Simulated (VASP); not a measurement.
Write the native input for VASP 6.6.1 that does the following.

| Item | Value |
| --- | --- |
| Task | single point |
| Functional | PBE |
| Potentials or basis | VASP PAW PBE potentials, release 64 (Mg, Zn, Te, S) |
| Cutoff | 600 eV |
| k mesh | 3 × 3 × 2 |
| Occupations | gaussian, width 0.15 eV |
| Spin | no spin polarisation |
| Dipole correction | no |
| Further INCAR settings | ALGO = Normal; EDIFF = 1e-06; NBANDS = 26 |

The structure of Mg2ZnTeS2 lies in POSCAR:

```
Mg2ZnTeS2
1.0
    4.6501097612      0.0000000000      0.0000000000
    0.0000000000      4.6501097612      0.0000000000
    0.0000000000      0.0000000000      6.3683953856
Mg Zn Te S
2 1 1 2
Direct
    0.5000000000      0.5000000000      0.2310929367
    0.5000000000      0.5000000000      0.7689070633
    0.0000000000      0.0000000000      0.0000000000
    0.0000000000      0.0000000000      0.5000000000
    0.0000000000      0.5000000000      0.0000000000
    0.5000000000      0.0000000000      0.0000000000
```

The cell was generated, and may not be a known phase.

The input as run:

INCAR

```
SYSTEM = Mg2ZnTeS2
ALGO     = Normal         ! electronic algorithm
EDIFF    = 1E-6           ! SCF threshold, eV
ENCUT    = 600            ! plane-wave cutoff, eV
GGA      = PE             ! functional
GGA_COMPAT= .FALSE.      
ISIF     = 2              ! what is computed and relaxed
ISMEAR   = 0              ! smearing method
LASPH    = .TRUE.         ! aspherical terms in the spheres
LCHARG   = .TRUE.         ! write CHGCAR
LELF     = .TRUE.         ! ELF
LREAL    = .FALSE.        ! projectors in reciprocal space
LVHAR    = .TRUE.       
LWAVE    = .FALSE.        ! write WAVECAR
NBANDS   = 26             ! bands
NELM     = 120            ! most SCF steps
PREC     = Accurate       ! precision mode
SIGMA    = 0.15           ! smearing width, eV
```

KPOINTS

```
k-points
0
G
  3 3 2
  0 0 0
```

Potentials or basis: VASP PAW PBE potentials, release 64 (Mg, Zn, Te, S).

The run is started by

```bash
$ cat potpaw_PBE.64/Mg/POTCAR potpaw_PBE.64/Zn/POTCAR potpaw_PBE.64/Te/POTCAR potpaw_PBE.64/S/POTCAR > POTCAR
$ mpirun -np 1 vasp_std > vasp.out
```

It gave:

* Pressure: 0.1 GPa
* Largest force: 0.005 eV/Å
* Band gap on the k mesh: 0.01 eV (least direct gap 0.48 eV)

Caveat: the k points lie up to 0.49 Å⁻¹ apart; the smearing spreads over this small gap; semilocal functionals underestimate gaps, and a narrow one can read as zero; spin-orbit coupling is left out, which moves the levels of the heavy elements.

Run time: 43 s on 1 thread of Intel Xeon 8481C, with other jobs on the host, peak memory 0.29 GiB.
